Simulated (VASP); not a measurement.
# HOs12 (a cell with a defect) in VASP: a series of runs, part 2 of 2

VASP 6.6.1. The steps go on from the part before.

### Step 3. Single point, PBE

The input, INCAR:

```
SYSTEM = HOs12
  ALGO = Normal
  EDIFF = 1E-6
  ENCUT = 520
  GGA = PE
  ISIF = 2
  ISMEAR = -1
  LASPH = .TRUE.
  LCHARG = .TRUE.
  LELF = .TRUE.
  LREAL = .FALSE.
  LVHAR = .TRUE.
  LWAVE = .FALSE.
  NBANDS = 60
  NELM = 60
  PREC = Accurate
  SIGMA = 0.15
```

The input, KPOINTS:

```
k-points
0
G
  4 3 4
  0 0 0
```

The input, POSCAR:

```
HOs12
1.0
    5.4800000000      0.0000000000      0.0000000000
   -4.1100000000      7.1187290000      0.0000000000
    0.0000000000      0.0000000000      4.3264600000
Os H
12 1
Direct
   -0.0047032626     -0.0078525254      0.0148389214
    0.1565126939      0.2166397962      0.5174438224
    0.0086866149      0.3474215692      0.0065411445
    0.1787302836      0.5652413514      0.4803465189
    0.0142215036      0.6650203990      0.0071189841
    0.1789064375      0.8927998242      0.4726034680
    0.5050485991      0.0015733146      0.0076968237
    0.6683500593      0.2152210036      0.4935674894
    0.4940339601      0.3207314115     -0.0056166011
    0.6314915235      0.5541298173      0.4962255516
    0.5006502648      0.6684339297     -0.0136139014
    0.6692095519      0.8939095729      0.5214886998
    0.8489291249      0.4328300740      0.7328393190
```

Potentials or basis: VASP PAW PBE potentials, release 64 (Os, H).

Command:

```sh
> cat potpaw_PBE.64/Os/POTCAR potpaw_PBE.64/H/POTCAR > POTCAR
> mpirun -np 1 vasp_std > vasp.out
```

OUTCAR:

```text
SYSTEM = HOs12
   EDIFF = 1E-6
   ENCUT = 520
   GGA = PE
   ISIF = 2
   ISMEAR = -1
   LASPH = .TRUE.
   LREAL = .FALSE.
   NELM = 60
   PREC = Accurate

 ion  position               nearest neighbor table
   1  0.995  0.992  0.015-   6 2.53  12 2.64   2 2.68  12 2.68  11 2.69   2 2.70   9 2.72   7 2.73
                             5 2.74   7 2.76   6 2.83   3 2.88
   2  0.157  0.217  0.517-   9 2.61  12 2.66   8 2.67   3 2.68   1 2.68  10 2.69   1 2.70   6 2.73
                             3 2.75   9 2.77   4 2.81   8 2.81
   3  0.009  0.347  0.007-  13 1.81   4 2.57   5 2.60   8 2.66  11 2.67   2 2.68   9 2.72   8 2.75
                             2 2.75   4 2.75   9 2.78   7 2.80   1 2.88
   4  0.179  0.565  0.480-  13 1.92  10 2.53   5 2.53   3 2.57  11 2.63  11 2.67   6 2.69  12 2.70
                             5 2.72   3 2.75   2 2.81   8 2.84  10 2.96
   5  0.014  0.665  0.007-  13 2.04   4 2.53   6 2.59   3 2.60  11 2.65   4 2.72   7 2.73   1 2.74
                            10 2.79   6 2.82  11 2.83   9 2.84  10 2.86
[... 1746 lines left out ...]

  FORCE on cell =-STRESS in cart. coord.  units (eV):
  Direction    XX          YY          ZZ          XY          YZ          ZX
  --------------------------------------------------------------------------------------
  -------------------------------------------------------------------------------------
  Total       16.4093693     16.4491297     19.9627148     -0.6964298      0.3285122      0.6963093
  in kB      155.7710550    156.1484924    189.5022950     -6.6110770      3.1185049      6.6099332
  external PRESSURE =     167.1406141 kB  Pullay stress =       0.0000000 kB

 VOLUME and BASIS-vectors are now :
 -----------------------------------------------------------------------------
  energy-cutoff  :      520.00
  volume of cell :      168.78
      direct lattice vectors                 reciprocal lattice vectors
     5.480000000  0.000000000  0.000000000     0.182481752  0.105355886  0.000000000
    -4.110000000  7.118729000  0.000000000     0.000000000  0.140474514  0.000000000
     0.000000000  0.000000000  4.326460000     0.000000000  0.000000000  0.231135848

 POSITION                                       TOTAL-FORCE (eV/Angst)
 -----------------------------------------------------------------------------------
      1.37650      7.06283      0.06420        -0.061308      1.163403     -1.175606
     -0.03270      1.54220      2.23870         0.561389      0.360364     -1.078126
     -1.38030      2.47320      0.02830         1.446222     -2.706761      0.030676
     -1.34370      4.02380      2.07820        -0.374967     -0.396484      1.435990
     -2.65530      4.73410      0.03080        -2.512087      1.259797     -0.873895
     -2.68900      6.35560      2.04470        -0.883379     -0.684544      2.743675
      2.76120      0.01120      0.03330         0.287544     -0.047324     -0.922980
      2.77800      1.53210      2.13540        -0.763266      0.495240      0.227175
      1.38910      2.28320      4.30216        -1.229224      1.053938      0.602580
      1.18310      3.94470      2.14690         3.554828     -0.070935     -0.332321
     -0.00370      4.75840      4.26756         0.182858     -0.079058      0.937435
     -0.00670      6.36350      2.25620         0.394596     -0.768996     -1.368551
      2.87320      3.08120      3.17060        -0.603206      0.421361     -0.226051
 -----------------------------------------------------------------------------------
    total drift:                               -0.000160     -0.000131      0.000003

  FREE ENERGIE OF THE ION-ELECTRON SYSTEM (eV)
  ---------------------------------------------------
  free  energy   TOTEN  =      -136.4684546223 eV

  energy  without entropy=     -135.9836477868  energy(sigma->0) =     -136.22605120
```

stdout:

```text
POSCAR found type information on POSCAR OsH
 POSCAR found :  2 types and      13 ions
 scaLAPACK will be used
 LDA part: xc-table for (Slater+PW92), standard interpolation
 POSCAR, INCAR and KPOINTS ok, starting setup
 FFT: planning ... GRIDC
 FFT: planning ... GRID_SOFT
 FFT: planning ... GRID
 WAVECAR not read
 entering main loop
```

It took 8 min on 1 thread of Intel Xeon (Emerald Rapids), shared host; peak memory 0.38 GiB.

Results:

```
Free energy            : -136.4685 eV
Pressure               : 16.7 GPa
Largest force          : 3.571 eV/Å
Band gap on the k mesh : zero (an odd number of electrons rules out a gap without spin polarisation)
```

Forces in eV/Å, atoms in the order of the input:
```
Os  -0.061  1.163 -1.176
Os   0.561  0.360 -1.078
Os   1.446 -2.707  0.031
Os  -0.375 -0.396  1.436
Os  -2.512  1.260 -0.874
Os  -0.883 -0.685  2.744
Os   0.288 -0.047 -0.923
Os  -0.763  0.495  0.227
Os  -1.229  1.054  0.603
Os   3.555 -0.071 -0.332
Os   0.183 -0.079  0.937
Os   0.395 -0.769 -1.369
H   -0.603  0.421 -0.226
```

Caveat: the k points lie up to 0.36 Å⁻¹ apart, too coarse for converged energies and pressures of a metal; the atoms stand as in a frame of molecular dynamics; spin-orbit coupling is left out, which moves the levels of the heavy elements.

### Step 4. Single point, PBE

The input, INCAR:

```
SYSTEM = HOs12
PREC = Accurate ; ENCUT = 520
EDIFF = 1E-6 ; ISMEAR = -1
SIGMA = 0.15 ; LREAL = .False.
LASPH = .True. ; NELM = 100
ALGO = Normal ; ISIF = 2
LWAVE = .False. ; LCHARG = .False.
GGA = PE ; NBANDS = 60
```

The input, KPOINTS:

```
regular mesh
0
Gamma
  4 3 4
  0 0 0
```

The input, POSCAR:

```
HOs12
1.0
    5.4800000000      0.0000000000      0.0000000000
   -4.1100000000      7.1187290000      0.0000000000
    0.0000000000      0.0000000000      4.3264600000
Os H
12 1
Direct
    0.0044234055     -0.0044670896      0.0082746634
    0.1606257211      0.2270630052      0.4946076007
    0.0107622562      0.3251282638      0.0088062758
    0.1679597271      0.5653818259      0.4927585139
    0.0065412513      0.6690379701     -0.0189531395
    0.1696902984      0.8913388893      0.5112724953
    0.5076796732      0.0050570825     -0.0030047660
    0.6596553792      0.2225818682      0.5045464421
    0.4951220030      0.3235689967     -0.0062406679
    0.6460051565      0.5478365590      0.4725572408
    0.4966214970      0.6669308524      0.0208484535
    0.6761493018      0.8936005290      0.5133527179
    0.8296126893      0.4732305444      0.6953490845
```

Command:

```sh
> cat potpaw_PBE.64/Os/POTCAR potpaw_PBE.64/H/POTCAR > POTCAR
> mpirun -np 1 vasp_std > vasp.out
```

Wall time 7.5 min (1 thread of Intel Xeon (Emerald Rapids), shared host); peak memory 0.38 GiB.

It converged, with:

```
Free energy            : -136.7167 eV
Pressure               : 15.2 GPa
Largest force          : 2.483 eV/Å
Band gap on the k mesh : zero (an odd number of electrons rules out a gap without spin polarisation)
```

Forces in eV/Å, atoms in the order of the input:
```
Os  -0.410  0.530 -0.246
Os   0.983 -1.290  0.720
Os  -1.609  1.353 -0.910
Os   1.412 -0.829 -0.100
Os  -0.781  0.092  2.179
Os   0.007  0.212 -0.997
Os   0.049 -0.820  0.632
Os   0.993 -0.930 -0.904
Os  -0.750  0.903  0.540
Os  -0.108  1.640  1.427
Os   0.017  0.628 -2.402
Os  -0.495 -0.776 -0.714
H    0.692 -0.712  0.776
```

Stress tensor (GPa, compression positive):
```
14.32 -0.83  0.55
-0.83 13.24 -0.72
 0.55 -0.72 18.03
```

Levels at points of the mesh, in eV from the Fermi level:
```csv
k point,band 44,band 45,band 46,band 47,band 48,band 49,band 50,band 51,band 52,band 53
"(0.00, 0.00, 0.00)",-1.45,-0.58,-0.03,0.15,0.27,0.48,0.53,0.70,0.77,0.84
"(0.50, 0.00, 0.00)",-1.16,-1.01,-0.94,-0.68,-0.66,-0.48,-0.35,-0.22,-0.18,0.61
"(0.00, 0.00, 0.50)",-1.32,-1.18,-1.02,-0.63,-0.43,0.49,0.55,0.74,0.77,0.97
"(0.50, 0.00, 0.50)",-1.59,-1.50,-1.34,-1.31,-1.22,0.46,0.50,0.56,0.68,0.89
```

Caveat: the k points lie up to 0.36 Å⁻¹ apart, too coarse for converged energies and pressures of a metal; the atoms stand as in a frame of molecular dynamics; spin-orbit coupling is left out, which moves the levels of the heavy elements.

### Step 5. Overview

```tsv
cell	gap on the mesh (eV)	pressure (GPa)	largest force (eV/Å)
as given, atomic positions A	none	14.8	2.24
as given, atomic positions B	none	16.7	3.57
as given, atomic positions C	none	15.2	2.48
```

Alike in all rows: task single point; level PBE; potentials or basis VASP PAW PBE potentials, release 64 (Os, H); no spin polarisation; k mesh 4 × 3 × 4; cutoff (eV) 520; smearing fermi-dirac 0.15 eV.

Caveats: all runs use coarse meshes; spin-orbit coupling is left out, which moves the levels of the heavy elements; the atoms stand as in a frame of molecular dynamics (at least some runs).

Total energies depend on the potentials used, so only differences within one code and one set of settings carry meaning.
